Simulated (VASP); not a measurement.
# BaSr in VASP: further runs, part 2 of 2

VASP 6.6.1. The steps go on from the part before.

**4. Single point, PBEsol**

This run uses another cell than the first one.

INCAR reads:

```
ALGO = Normal
DIPOL = 0.5 0.5 0.500
EDIFF = 1E-6
ENCUT = 520
GGA = PS
IDIPOL = 3
ISIF = 2
ISMEAR = 1
LASPH = True
LCHARG = False
LDIPOL = True
LREAL = False
LWAVE = False
NBANDS = 28
NELM = 100
PREC = Accurate
SIGMA = 0.05
```

KPOINTS reads:

```
k-points
0
Gamma
  4 3 1
```

POSCAR reads:

```
BaSr
1.0
    4.2783540000      0.0000000000      0.0000000000
    0.0000000000      6.9208260000      0.0000000000
    0.0000000000      0.0000000000     22.0963522855
Ba Sr
2 2
Direct
    0.0000000000      0.0000000000      0.3620507085
    0.6876068858      0.0000000000      0.5459830972
    0.3438034429      0.5000000000      0.4540169028
    0.0314103287      0.5000000000      0.6379492915
```

Potentials or basis: VASP PAW PBE potentials, release 64 (Ba_sv, Sr_sv).

On the command line:

```console
$ cat potpaw_PBE.64/Ba_sv/POTCAR potpaw_PBE.64/Sr_sv/POTCAR > POTCAR
$ mpirun -np 1 vasp_std > vasp.out
```

OUTCAR:

```text
EDIFF = 1E-6
   ENCUT = 520
   GGA = PS
   ISIF = 2
   ISMEAR = 1
   LASPH = True
   LREAL = False
   NELM = 100
   PREC = Accurate

 ion  position               nearest neighbor table
   1  0.000  0.000  0.362-   3 4.27   3 4.27   2 4.28   3 4.90   3 4.90
   2  0.688  0.000  0.546-   4 4.27   4 4.27   3 4.27   3 4.27   1 4.28   4 4.90   4 4.90   3 4.90
                             3 4.90
   3  0.344  0.500  0.454-   1 4.27   1 4.27   2 4.27   2 4.27   4 4.28   1 4.90   1 4.90   2 4.90
                             2 4.90   4 5.02
   4  0.031  0.500  0.638-   2 4.27   2 4.27   3 4.28   2 4.90   2 4.90   3 5.02

  LATTYP: Found a simple orthorhombic cell.
 ALAT       =     4.2783540000
 B/A-ratio  =     1.6176375307
 C/A-ratio  =     5.1646853639

  Lattice vectors:

 A1 = (   4.2783540000,   0.0000000000,   0.0000000000)
 A2 = (   0.0000000000,   6.9208260000,   0.0000000000)
 A3 = (   0.0000000000,   0.0000000000,  22.0963522855)

Analysis of symmetry for initial positions (statically):
=====================================================================
 Subroutine PRICEL returns:
 Original cell was already a primitive cell.

 Routine SETGRP: Setting up the symmetry group for a
 simple orthorhombic supercell.

[... 163 lines left out ...]
 k-point     1 :       0.0000    0.0000    0.0000
  band No.  band energies     occupation
      1     -38.2390      2.00000
      2     -37.6182      2.00000
      3     -30.3941      2.00000
      4     -29.8677      2.00000
      5     -20.2441      2.00000
      6     -20.2191      2.00000
[... 175 lines left out ...]
     27       0.2369      0.00000
     28       0.4081      0.00000

------------------------ aborting loop because EDIFF is reached ----------------------------------------

 vacuum level on the upper side and lower side of the slab       (xc-potential included)        -0.167        -0.203

  FORCE on cell =-STRESS in cart. coord.  units (eV):
  Direction    XX          YY          ZZ          XY          YZ          ZX
  --------------------------------------------------------------------------------------
  -------------------------------------------------------------------------------------
  Total       -0.8701078     -2.1317899     -1.2901130      0.0000000      0.0000000      0.3409138
  in kB       -2.1307299     -5.2203514     -3.1592435      0.0000000      0.0000000      0.8348335
  external PRESSURE =      -3.5034416 kB  Pullay stress =       0.0000000 kB

 VOLUME and BASIS-vectors are now :
 -----------------------------------------------------------------------------
  energy-cutoff  :      520.00
  volume of cell :      654.27
      direct lattice vectors                 reciprocal lattice vectors
     4.278354000  0.000000000  0.000000000     0.233734749  0.000000000  0.000000000
     0.000000000  6.920826000  0.000000000     0.000000000  0.144491423  0.000000000
     0.000000000  0.000000000 22.096352286     0.000000000  0.000000000  0.045256339

 POSITION                                       TOTAL-FORCE (eV/Angst)
 -----------------------------------------------------------------------------------
      0.00000      0.00000      8.00000        -0.079140      0.000000      0.106172
      2.94183      0.00000     12.06423        -0.162009      0.000000     -0.088201
      1.47091      3.46041     10.03212         0.115799      0.000000      0.200938
      0.13438      3.46041     14.09635         0.125350      0.000000     -0.218909
 -----------------------------------------------------------------------------------
    total drift:                                0.000008      0.000000      0.000152

  FREE ENERGIE OF THE ION-ELECTRON SYSTEM (eV)
  ---------------------------------------------------
  free  energy   TOTEN  =        -6.2872946889 eV

  energy  without entropy=       -6.2861247532  energy(sigma->0) =       -6.28690471

 vacuum level on the upper side and lower side of the slab         1.436         1.285
```

OSZICAR:

```text
N       E                     dE             d eps       ncg     rms          rms(c)
DAV:   1     0.339183047668E+03    0.33918E+03   -0.15117E+04   384   0.101E+03
DAV:   2     0.391735580066E+02   -0.30001E+03   -0.29565E+03   488   0.236E+02
DAV:   3    -0.565127013709E+01   -0.44825E+02   -0.44580E+02   520   0.788E+01
[... 17 lines left out ...]
DAV:  21    -0.628727764821E+01   -0.19401E-04   -0.33861E-06   272   0.548E-03    0.125E-03
DAV:  22    -0.628728764068E+01   -0.99925E-05   -0.28066E-06   256   0.504E-03    0.150E-03
DAV:  23    -0.628729284380E+01   -0.52031E-05   -0.13933E-06   276   0.289E-03    0.859E-04
DAV:  24    -0.628729417778E+01   -0.13340E-05   -0.24077E-07   292   0.130E-03    0.642E-04
DAV:  25    -0.628729468891E+01   -0.51113E-06   -0.41629E-08   212   0.514E-04
   1 F= -.62872947E+01 E0= -.62869047E+01  d E =-.116994E-02
```

Wall time 2 min (1 thread of Intel Xeon 6975P-C (Granite Rapids), shared host); peak memory 0.61 GiB.

What came out:

```
Free energy            : -6.2873 eV
Largest force          : 0.252 eV/Å
Band gap on the k mesh : zero (bands 20 and 21 overlap by 0.11 eV)
```

Forces in eV/Å, atoms in the order of the input:
```
Ba  -0.079  0.000  0.106
Ba  -0.162  0.000 -0.088
Sr   0.116  0.000  0.201
Sr   0.125  0.000 -0.219
```

Caveat: the k points lie up to 0.37 Å⁻¹ apart; the PAW data sets were made with another functional, which shifts forces and pressure a little; spin-orbit coupling is left out, which moves the levels of the heavy elements.

**5. Summary**

```tsv
cell	gap on the mesh (eV)	largest force (eV/Å)
a = 4.278, b = 6.921, c = 16.096 Å, 4 atoms	none	0.25
a = 4.278, b = 6.921, c = 19.096 Å, 4 atoms	none	0.25
a = 4.278, b = 6.921, c = 22.096 Å, 4 atoms	none	0.25
```

Alike in all rows: task single point; level PBEsol; potentials or basis VASP PAW PBE potentials, release 64 (Ba_sv, Sr_sv); no spin polarisation; k mesh 4 × 3 × 1; cutoff (eV) 520; smearing methfessel-paxton 0.05 eV.

Caveats: all runs use coarse meshes; the PAW data sets were made with another functional, which shifts forces and pressure a little; spin-orbit coupling is left out, which moves the levels of the heavy elements.

Absolute energies hang on the potentials; compare differences alone.
